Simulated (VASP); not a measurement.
Write the native input for VASP 6.6.1 that does the following.

| Item | Value |
| --- | --- |
| Task | single point |
| Functional | PBE |
| Potentials or basis | VASP PAW PBE potentials, release 64 (N) |
| Cutoff | 520 eV |
| k mesh | 13 × 13 × 13 |
| Occupations | fermi-dirac, width 0.08 eV |
| Spin | no spin polarisation |
| Dipole correction | no |
| Further INCAR settings | ALGO = Normal; EDIFF = 1e-06; NBANDS = 12 |

The structure of N lies in POSCAR:

```
N
1.0
    0.0000000000      2.1263703300      2.1263703300
    2.1263703300      0.0000000000      2.1263703300
    2.1263703300      2.1263703300      0.0000000000
N
2
Direct
    0.0000000000      0.0000000000      0.0000000000
    0.2500000000      0.2500000000      0.2500000000
```

These files were run (other wordings do the same):

INCAR

```
PREC = Accurate
ENCUT = 520
EDIFF = 1E-6
ISMEAR = -1
SIGMA = 0.08
LREAL = False
LASPH = True
NELM = 100
ALGO = Normal
ISIF = 2
LWAVE = False
LCHARG = False
GGA = PE
NBANDS = 12
```

KPOINTS

```
Automatic mesh
0
Gamma
  13 13 13
```

Potentials or basis: VASP PAW PBE potentials, release 64 (N).

Command:

```bash
$ cat potpaw_PBE.64/N/POTCAR > POTCAR
$ mpirun -np 1 vasp_std > vasp.out
```

It gave:

```json
{"Pressure": "-7.0 GPa", "Band gap on the k mesh": "zero (bands 5 and 6 overlap by 1.19 eV)"}
```

Caveat: the cell stands under tension.

It took 15 s on 1 thread of Intel(R) Xeon(R) Platinum 8375C CPU @ 2.90GHz (Ice Lake), with other jobs on the host, peak memory 0.14 GiB.
